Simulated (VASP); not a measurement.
# Al3N: single point with PBE

Al3N:

```
Al N
1.0
     4.88255    0.00000    0.00000
    -2.44128    4.22842    0.00000
     0.00000    0.00000    3.42869
Al N
3 1
Cartesian
  0.0000 0.0000 1.7143
  0.0000 2.8189 0.0000
  2.4413 1.4095 0.0000
  0.0000 0.0000 0.0000
```

The cell was generated, and may not be a known phase.

| Item | Value |
| --- | --- |
| Program | VASP 6.6.1 |
| Task | single point |
| Functional | PBE |
| Potentials or basis | VASP PAW PBE potentials, release 64 (Al, N) |
| Cutoff | 600 eV |
| k mesh | 6 × 6 × 5 |
| Occupations | gaussian, width 0.2 eV |
| Spin | no spin polarisation |
| Dipole correction | no |
| Further INCAR settings | ALGO = Normal; EDIFF = 1e-06; NBANDS = 15 |

```yaml
Pressure: 0.0 GPa
Band_gap_on_the_k_mesh: zero (bands 7 and 8 overlap by 1.74 eV)
```

Stress tensor (GPa, compression positive):
```
 0.04  0.00  0.00
 0.00  0.04  0.00
 0.00  0.00 -0.07
```

Levels at points of the mesh, in eV from the Fermi level:
```
           k point  band 5  band 6  band 7  band 8  band 9  band 10
(0.00, 0.00, 0.00)   -4.59   -1.24   -1.24   -0.85    2.03     4.11
(0.50, 0.00, 0.00)   -5.01   -1.16    0.06    0.90    4.18     4.26
```

It took 22 s on 1 thread of Intel(R) Xeon(R) Processor (Emerald Rapids), on a shared host, peak memory 0.2 GiB.

Caveat: the k points lie up to 0.37 Å⁻¹ apart, too coarse for converged energies and pressures of a metal.
